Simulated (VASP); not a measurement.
# FeSi2 (Pmmm) in VASP: a series of runs

The runs below take FeSi2 through single point, with PBEsol.

Program: VASP 6.6.1. These are calculated values, not measurements. Logs are shortened: lines on timing, memory, paths and dates and some standing lists are left out, and cuts for length are marked.

### 1 The cell of the first run

The structure is orthorhombic, space group Pmmm (No. 47). Conventional cell: a = 2.663 Å, b = 2.730 Å, c = 5.081 Å, α = 90.00°, β = 90.00°, γ = 90.00°. Fe (site symmetry mmm) has 8 Si at 2.35 Å and 4 Fe at 2.66 to 2.73 Å within 3.1 Å. Within 3.1 Å of Si (site symmetry mm2) lie 6 Si at 2.32 to 2.76 Å and 4 Fe at 2.35 Å.

### 2 Single point, PBEsol (uniaxial strain along a: +2.0 %)

Input file INCAR:

```
SYSTEM = FeSi2
ALGO = Normal
EDIFF = 1E-7
ENCUT = 520
GGA = PS
ISIF = 2
ISMEAR = 0
LASPH = .True.
LCHARG = .True.
LELF = .True.
LREAL = .False.
LVHAR = .True.
LWAVE = .False.
NBANDS = 15
NELM = 80
PREC = Accurate
SIGMA = 0.1
```

Input file KPOINTS:

```
k-points
0
Gamma
  16 16 8
  0 0 0
```

Input file POSCAR:

```
FeSi2
1.0
    2.7298072076      0.0000000000      0.0000000000
    0.0000000000      2.6629001682      0.0000000000
    0.0000000000      0.0000000000      5.0808304992
Fe Si
1 2
Direct
    0.0000000000      0.0000000000      0.0000000000
    0.5000000000      0.5000000000      0.2715360789
    0.5000000000      0.5000000000      0.7284639211
```

Potentials or basis: VASP PAW PBE potentials, release 64 (Fe, Si).

Started as:

```console
$ cat potpaw_PBE.64/Fe/POTCAR potpaw_PBE.64/Si/POTCAR > POTCAR
$ mpirun -np 1 vasp_std > vasp.out
```

OUTCAR:

```text
SYSTEM = FeSi2
   EDIFF = 1E-7
   ENCUT = 520
   GGA = PS
   ISIF = 2
   ISMEAR = 0
   LASPH = .True.
   LREAL = .False.
   NELM = 80
   PREC = Accurate

 ion  position               nearest neighbor table
   1  0.000  0.000  0.000-   2 2.35   3 2.35   2 2.35   3 2.35   2 2.35   3 2.35   2 2.35   3 2.35

   2  0.500  0.500  0.272-   3 2.32   1 2.35   1 2.35   1 2.35   1 2.35   3 2.76
   3  0.500  0.500  0.728-   2 2.32   1 2.35   1 2.35   1 2.35   1 2.35   2 2.76

  LATTYP: Found a simple orthorhombic cell.
 ALAT       =     2.6629001682
 B/A-ratio  =     1.0251256281
 C/A-ratio  =     1.9080063759

  Lattice vectors:

 A1 = (   0.0000000000,  -2.6629001682,   0.0000000000)
 A2 = (   2.7298072076,   0.0000000000,   0.0000000000)
 A3 = (   0.0000000000,   0.0000000000,   5.0808304992)

Analysis of symmetry for initial positions (statically):
=====================================================================
 Subroutine PRICEL returns:
 Original cell was already a primitive cell.

 Routine SETGRP: Setting up the symmetry group for a
 simple orthorhombic supercell.

 Subroutine GETGRP returns: Found  8 space group operations
 (whereof  8 operations were pure point group operations)
 out of a pool of  8 trial point group operations.

The static configuration has the point symmetry D_2h.

Analysis of symmetry for dynamics (positions and initial velocities):
=====================================================================
 Subroutine PRICEL returns:
 Original cell was already a primitive cell.

 Routine SETGRP: Setting up the symmetry group for a
 simple orthorhombic supercell.

 Subroutine GETGRP returns: Found  8 space group operations
 (whereof  8 operations were pure point group operations)
 out of a pool of  8 trial point group operations.

The dynamic configuration has the point symmetry D_2h.

 Subroutine INISYM returns: Found  8 space group operations
 (whereof  8 operations are pure point group operations),
 and found     1 'primitive' translations

----------------------------------------------------------------------------------------

                                     Primitive cell

  volume of cell :      36.9336

  direct lattice vectors                    reciprocal lattice vectors
     2.729807208  0.000000000  0.000000000     0.366326236  0.000000000  0.000000000
     0.000000000  2.662900168  0.000000000     0.000000000  0.375530413  0.000000000
     0.000000000  0.000000000  5.080830499     0.000000000  0.000000000  0.196818217

  length of vectors
     2.729807208  2.662900168  5.080830499     0.366326236  0.375530413  0.196818217

  position of ions in fractional coordinates (direct lattice)
     0.000000000  0.000000000  0.000000000
     0.500000000  0.500000000  0.271536079
     0.500000000  0.500000000  0.728463921

  ion indices of the primitive-cell ions
   primitive index   ion index
                 1           1
                 2           2
                 3           3

----------------------------------------------------------------------------------------

 KPOINTS: k-points

Automatic generation of k-mesh.
 Grid dimensions read from file:
 generate k-points for:   16   16    8

 Generating k-lattice:

  Cartesian coordinates                     Fractional coordinates (reciprocal lattice)
     0.022895390  0.000000000  0.000000000     0.062500000  0.000000000  0.000000000
     0.000000000  0.023470651  0.000000000     0.000000000  0.062500000  0.000000000
     0.000000000  0.000000000  0.024602277     0.000000000  0.000000000  0.125000000

  Length of vectors
     0.022895390  0.023470651  0.024602277

  Shift w.r.t. Gamma in fractional coordinates (k-lattice)
     0.000000000  0.000000000  0.000000000

 Subroutine IBZKPT returns following result:
 ===========================================

 Found    405 irreducible k-points:

 Following reciprocal coordinates:
            Coordinates               Weight
  0.000000  0.000000  0.000000      1.000000
  0.062500  0.000000  0.000000      2.000000
  0.125000  0.000000  0.000000      2.000000
  0.187500  0.000000  0.000000      2.000000
  0.250000  0.000000  0.000000      2.000000
  0.312500  0.000000  0.000000      2.000000
[... 16 lines left out ...]
  0.250000  0.125000  0.000000      4.000000
  0.312500  0.125000  0.000000      4.000000
 [... further k-points ...]
   k-points           NKPTS =    405   k-points in BZ     NKDIM =    405   number of bands    NBANDS=     15
   number of dos      NEDOS =    301   number of ions     NIONS =      3
   total plane-waves  NPLWV =  16000
   dimension x,y,z NGX =    20 NGY =   20 NGZ =   40
   dimension x,y,z NGXF=    40 NGYF=   40 NGZF=   80
   ions per type =               1   2
   NGX,Y,Z   is equivalent  to a cutoff of  12.18, 12.49, 13.09 a.u.
   NGXF,Y,Z  is equivalent  to a cutoff of  24.36, 24.97, 26.18 a.u.
 SYSTEM =  FeSi2
   PREC   = accura    normal or accurate (medium, high low for compatibility)
   ISTART =      0    job   : 0-new  1-cont  2-samecut
   ICHARG =      2    charge: 1-file 2-atom 10-const
   ISPIN  =      1    spin polarized calculation?
   LNONCOLLINEAR =      F non collinear calculations
   LSORBIT =      F    spin-orbit coupling
   LASPH  =      T    aspherical Exc in radial PAW
   ENCUT  =  520.0 eV  38.22 Ry    6.18 a.u.   5.08  4.95  9.45*2*pi/ulx,y,z
   NELM   =     80;   NELMIN=  2; NELMDL= -5     # of ELM steps
   EDIFF  = 0.1E-06   stopping-criterion for ELM
   LREAL  =      F    real-space projection
   EDIFFG = 0.1E-05   stopping-criterion for IOM
   NSW    =      0    number of steps for IOM
   IBRION =     -1    ionic relax: 0-MD 1-quasi-New 2-CG
   NFREE  =      0    steps in history (QN), initial steepest desc. (CG)
   ISIF   =      2    stress and relaxation
   ISYM   =      2    0-nonsym 1-usesym 2-fastsym
   POTIM  = 0.5000    time-step for ionic-motion
   TEBEG  =    0.0;   TEEND  =   0.0 temperature during run
   PSTRESS=    0.0 pullay stress
   NELECT =      16.0000    total number of electrons
   NUPDOWN=      -1.0000    fix difference up-down
   EMIN   =  10.00;   EMAX   =-10.00  energy-range for DOS
   EFERMI =   0.00;   METHOD = LEGACY
   ISMEAR =     0;   SIGMA  =   0.10  broadening in eV -4-tet -1-fermi 0-gaus
   EFERMI_NEDOS =   21; number of points for ismear=-14 and -15
   IALGO  =     38    algorithm
   IMIX   =      4    mixing-type and parameters
     AMIX     =   0.40;   BMIX     =  1.00
     AMIX_MAG =   1.60;   BMIX_MAG =  1.00
  volume/ion in A,a.u.               =      12.31        83.08
  Fermi-wavevector in a.u.,A,eV,Ry     =   1.238723  2.340848 20.877261  1.534435
  Thomas-Fermi vector in A             =   2.373237
   LORBIT       =      0    0 simple, 1 ext, 2 COOP (PROOUT), +10 PAW based schemes
   GGA     = PS    functional components
   LHFCALC =     F    Hartree Fock is set to
   AEXX    =    0.0000 exact exchange contribution
   IVDW    =     0    specifies the selected vdW correction
   LEPSILON=     F    determine dielectric tensor
   LRPA    =     F    only Hartree local field effects (RPA)
 non-spin polarized calculation
 Gauss-broadening in eV      SIGMA  =   0.10
  energy-cutoff  :      520.00
  volume of cell :       36.93
 maximum number of plane-waves:      1016
   NGX = 11   NGY =  9   NGZ = 19

 number of electron      15.9999999 magnetization

 Free energy of the ion-electron system (eV)
  ---------------------------------------------------
  ext. energy  EPLUGINS =         0.00000000
  ---------------------------------------------------
  free energy    TOTEN  =       -21.94035918 eV

  energy without entropy =      -21.93525101  energy(sigma->0) =      -21.93780510

 E-fermi :   9.8968     XC(G=0): -12.0793

 val. band max:        9.8908035489   @ k =   0.5000   0.2500   0.0000
 cond. band min:       9.9022427681   @ k =   0.4375   0.4375   0.0000
 fundamental gap:      0.0114392191
 Fermi energy:         9.8968457033

 k-point     1 :       0.0000    0.0000    0.0000
  band No.  band energies     occupation
      1      -4.0392      2.00000
      2       0.8739      2.00000
      3       1.9482      2.00000
      4       6.3212      2.00000
      5       8.2659      2.00000
      6       8.3187      2.00000
      7       8.5209      2.00000
      8       9.2390      2.00000
      9      13.8785      0.00000
     10      14.7898      0.00000
     11      16.7688      0.00000
     12      16.9790      0.00000
     13      17.9230      0.00000
     14      18.1167      0.00000
     15      19.1465      0.00000

 k-point     2 :       0.0625    0.0000    0.0000
  band No.  band energies     occupation
      1      -3.9626      2.00000
      2       0.9260      2.00000
      3       2.0217      2.00000
      4       6.3136      2.00000
      5       8.2027      2.00000
      6       8.3076      2.00000
      7       8.5341      2.00000
      8       9.1742      2.00000
      9      13.1127      0.00000
     10      14.8955      0.00000
     11      16.8563      0.00000
     12      17.2315      0.00000
     13      17.4639      0.00000
     14      18.1985      0.00000
     15      19.9350      0.00000

 k-point     3 :       0.1250    0.0000    0.0000
  band No.  band energies     occupation
      1      -3.7340      2.00000
      2       1.0800      2.00000
      3       2.2400      2.00000
      4       6.2616      2.00000
      5       8.0224      2.00000
      6       8.2510      2.00000
      7       8.5721      2.00000
      8       8.9991      2.00000
      9      11.8033      0.00000
     10      15.1966      0.00000
     11      15.9512      0.00000
     12      17.1307      0.00000
     13      17.5650      0.00000
     14      18.3306      0.00000
     15      19.8061      0.00000

 k-point     4 :       0.1875    0.0000    0.0000
  band No.  band energies     occupation
      1      -3.3572      2.00000
      2       1.3282      2.00000
      3       2.5966      2.00000
      4       6.0562      2.00000
      5       7.7475      2.00000
      6       8.0867      2.00000
      7       8.6297      2.00000
      8       8.7585      2.00000
      9      10.7127      0.00000
     10      14.7097      0.00000
     11      15.6565      0.00000
     12      16.5870      0.00000
     13      17.5499      0.00000
     14      17.8684      0.00000
     15      20.0479      0.00000
[... 307 lines left out ...]
 k-point    22 :       0.1875    0.1250    0.0000
  band No.  band energies     occupation
      1      -3.0423      2.00000
      2       1.5573      2.00000
      3       2.8786      2.00000
      4       6.1907      2.00000
      5       7.5604      2.00000
      6       7.9677      2.00000
      7       8.5129      2.00000
      8       8.6868      2.00000
      9      10.8934      0.00000
     10      13.2181      0.00000
     11      14.8947      0.00000
     12      17.0633      0.00000
     13      17.4390      0.00000
     14      17.9386      0.00000
     15      19.4854      0.00000

 k-point    23 :       0.2500    0.1250    0.0000
  band No.  band energies     occupation
      1      -2.5314      2.00000
      2       1.8869      2.00000
      3       3.3341      2.00000
      4       5.7150      2.00000
      5       7.2149      2.00000
      6       7.7476      2.00000
      7       8.2937      2.00000
      8       8.8194      2.00000
      9      10.2264      0.00000
     10      13.6279      0.00000
     11      13.7983      0.00000
     12      15.5452      0.00000
     13      17.5571      0.00000
     14      18.5277      0.00000
     15      19.6904      0.00000

 k-point    24 :       0.3125    0.1250    0.0000
  band No.  band energies     occupation
      1      -1.8956      2.00000
      2       2.2706      2.00000
      3       3.8731      2.00000
      4       4.8249      2.00000
      5       6.8451      2.00000
      6       7.6632      2.00000
      7       8.0259      2.00000
      8       8.9539      2.00000
      9       9.9728      0.28305
     10      12.8137      0.00000
     11      14.0794      0.00000
     12      14.2368      0.00000
     13      17.7723      0.00000
     14      19.2384      0.00000
     15      19.7273      0.00000

 [... further k-points ...]

------------------------ aborting loop because EDIFF is reached ----------------------------------------

  FORCE on cell =-STRESS in cart. coord.  units (eV):
  Direction    XX          YY          ZZ          XY          YZ          ZX
  --------------------------------------------------------------------------------------
  -------------------------------------------------------------------------------------
  Total       -1.2803683      0.2271625      0.3209623      0.0000000      0.0000000      0.0000000
  in kB      -55.5423099      9.8542980     13.9233263      0.0000000      0.0000000      0.0000000
  external PRESSURE =     -10.5882285 kB  Pullay stress =       0.0000000 kB

 VOLUME and BASIS-vectors are now :
 -----------------------------------------------------------------------------
  energy-cutoff  :      520.00
  volume of cell :       36.93
      direct lattice vectors                 reciprocal lattice vectors
     2.729807208  0.000000000  0.000000000     0.366326236  0.000000000  0.000000000
     0.000000000  2.662900168  0.000000000     0.000000000  0.375530413  0.000000000
     0.000000000  0.000000000  5.080830499     0.000000000  0.000000000  0.196818217

 POSITION                                       TOTAL-FORCE (eV/Angst)
 -----------------------------------------------------------------------------------
      0.00000      0.00000      0.00000         0.000000      0.000000      0.000000
      1.36490      1.33145      1.37963        -0.000000      0.000000     -0.043318
      1.36490      1.33145      3.70120         0.000000      0.000000      0.043318
 -----------------------------------------------------------------------------------
    total drift:                                0.000000      0.000000     -0.000000

  FREE ENERGIE OF THE ION-ELECTRON SYSTEM (eV)
  ---------------------------------------------------
  free  energy   TOTEN  =       -21.9403591837 eV

  energy  without entropy=      -21.9352510136  energy(sigma->0) =      -21.93780510
```

Run time: 2.3 min. Hardware: 1 thread of Intel Xeon Platinum 8488C (Sapphire Rapids), shared host; peak memory 0.33 GiB.

Results:

```
Free energy            : -21.9404 eV
Pressure               : -1.1 GPa
Largest force          : 0.043 eV/Å
Band gap on the k mesh : zero (bands 8 and 9 overlap by 0.27 eV)
```

Forces in eV/Å, atoms in the order of the input:
```
Fe   0.000  0.000  0.000
Si   0.000  0.000 -0.043
Si   0.000  0.000  0.043
```

Levels at points of the mesh, in eV from the Fermi level:
```
           k point  band 5  band 6  band 7  band 8  band 9  band 10  band 11  band 12
(0.00, 0.00, 0.00)   -1.63   -1.58   -1.38   -0.66    3.98     4.89     6.87     7.08
(0.50, 0.00, 0.00)   -3.67   -3.19   -1.98   -1.01    0.06     1.45     2.21     7.94
(0.00, 0.50, 0.00)   -3.68   -3.13   -2.23   -1.17    0.17     1.64     2.43     7.92
(0.50, 0.50, 0.00)   -4.32   -3.33   -2.22    0.13    0.50     2.57     2.85     3.10
(0.00, 0.00, 0.50)   -2.20   -1.69   -1.42   -0.66    2.66     5.16     6.07     6.23
(0.50, 0.00, 0.50)   -3.18   -2.42   -1.97   -1.02    0.44     2.33     4.81     5.07
(0.00, 0.50, 0.50)   -3.05   -2.34   -2.22   -1.18    0.70     2.69     5.03     5.08
(0.50, 0.50, 0.50)   -3.43   -3.15   -1.74    0.13    0.31     0.52     1.18     2.83
```

Caveat: the cell differs from its parent crystal (uniaxial strain along a: +2.0 %); the stress differs along the axes, from -6 to 1 GPa; the PAW data sets were made with another functional, which shifts forces and pressure a little; the run has no spin polarisation. Spin polarisation is off, so any magnetic state and its effect on volume and gap are missing.

### 3 Single point, PBEsol (uniaxial strain along a: +2.0 %, then relaxed in part)

Input file INCAR:

```
SYSTEM = FeSi2
  PREC = Accurate
  ENCUT = 520
  EDIFF = 1E-6
  ISMEAR = 0
  SIGMA = 0.1
  LREAL = .False.
  LASPH = .True.
  NELM = 80
  ALGO = Normal
  ISIF = 2
  LWAVE = .False.
  LCHARG = .True.
  GGA = PS
  LELF = .True.
  LVHAR = .True.
  NBANDS = 15
```

Input file KPOINTS:

```
Automatic mesh
0
Gamma
  16 16 8
  0 0 0
```

Input file POSCAR:

```
FeSi2
1.0
    2.7298072076      0.0000000000      0.0000000000
    0.0000000000      2.6666190366      0.0000000000
    0.0000000000      0.0000000000      5.0885822835
Fe Si
1 2
Direct
    0.0000000000      0.0000000000      0.0000000000
    0.5000000000      0.5000000000      0.2711255934
    0.5000000000      0.5000000000      0.7288744066
```

Potentials or basis: VASP PAW PBE potentials, release 64 (Fe, Si).

Started as:

```console
$ cat potpaw_PBE.64/Fe/POTCAR potpaw_PBE.64/Si/POTCAR > POTCAR
$ mpirun -np 1 vasp_std > vasp.out
```

Wall time 2.1 min (1 thread of Intel Xeon Platinum 8488C (Sapphire Rapids), shared host); peak memory 0.33 GiB.

The run converged. Its results:

```
Free energy            : -21.9410 eV
Pressure               : -1.6 GPa
Largest force          : 0.018 eV/Å
Band gap on the k mesh : zero (bands 8 and 9 overlap by 0.27 eV)
```

Forces in eV/Å, atoms in the order of the input:
```
Fe   0.000  0.000  0.000
Si   0.000  0.000  0.018
Si   0.000  0.000 -0.018
```

Stress tensor (GPa, compression positive):
```
-5.66  0.00  0.00
 0.00  0.45  0.00
 0.00  0.00  0.50
```

Levels at points of the mesh, in eV from the Fermi level:
```csv
k point,band 6,band 7,band 8,band 9,band 10,band 11
"(0.00, 0.00, 0.00)",-1.57,-1.38,-0.66,4.00,4.86,6.83
"(0.50, 0.00, 0.00)",-3.18,-1.99,-1.02,0.07,1.44,2.22
"(0.00, 0.50, 0.00)",-3.12,-2.22,-1.17,0.17,1.61,2.42
"(0.50, 0.50, 0.00)",-3.31,-2.21,0.13,0.47,2.57,2.86
"(0.00, 0.00, 0.50)",-1.68,-1.43,-0.66,2.63,5.16,6.02
"(0.50, 0.00, 0.50)",-2.42,-1.98,-1.03,0.44,2.31,4.81
"(0.00, 0.50, 0.50)",-2.34,-2.21,-1.18,0.68,2.65,5.01
"(0.50, 0.50, 0.50)",-3.16,-1.74,0.13,0.33,0.52,1.19
```

Caveat: the cell differs from its parent crystal (uniaxial strain along a: +2.0 %, then relaxed in part); the stress differs along the axes, from -6 to 1 GPa; the PAW data sets were made with another functional, which shifts forces and pressure a little; the run has no spin polarisation. Spin polarisation is off, so any magnetic state and its effect on volume and gap are missing.
